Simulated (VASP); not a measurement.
A run of VASP 6.6.1 is set up as follows.

File INCAR:

```
PREC     = Accurate       # precision mode
ENCUT    = 520            # plane-wave cutoff, eV
EDIFF    = 1E-6           # SCF threshold, eV
ISMEAR   = 0              # smearing method
SIGMA    = 0.1            # smearing width, eV
LREAL    = False          # projectors in reciprocal space
LASPH    = True           # aspherical terms in the spheres
NELM     = 80             # most SCF steps
ALGO     = Fast           # electronic algorithm
ISIF     = 2              # what is computed and relaxed
LWAVE    = False          # write WAVECAR
LCHARG   = False          # write CHGCAR
GGA      = PS             # functional
NBANDS   = 15             # bands
```

File KPOINTS:

```
regular mesh
0
Gamma
  18 18 12
```

File POSCAR:

```
Fe
1.0
    2.4289031397      0.0000000000      0.0000000000
   -1.2144515698      2.1034918223      0.0000000000
    0.0000000000      0.0000000000      3.8416629235
Fe
2
Direct
    0.3333333333      0.6666666667      0.2500000000
    0.6666666667      0.3333333333      0.7500000000
```

Potentials or basis: VASP PAW PBE potentials, release 64 (Fe).

Run with:

```sh
$ cat potpaw_PBE.64/Fe/POTCAR > POTCAR
$ mpirun -np 1 vasp_std > vasp.out
```

(1) What does it give for the band gap on the k mesh?

(2) What does it give for the pressure?

Answers

(1) zero (bands 8 and 9 overlap by 2.04 eV).

(2) -0.3 GPa.

Caveat: the PAW data sets were made with another functional, which shifts forces and pressure a little; the run has no spin polarisation.

The PBEsol single point behind this (2 atoms in its input) took 97 s of wall time on one MPI rank of Intel Xeon 8259CL. The host was shared with other jobs, which can slow a run.
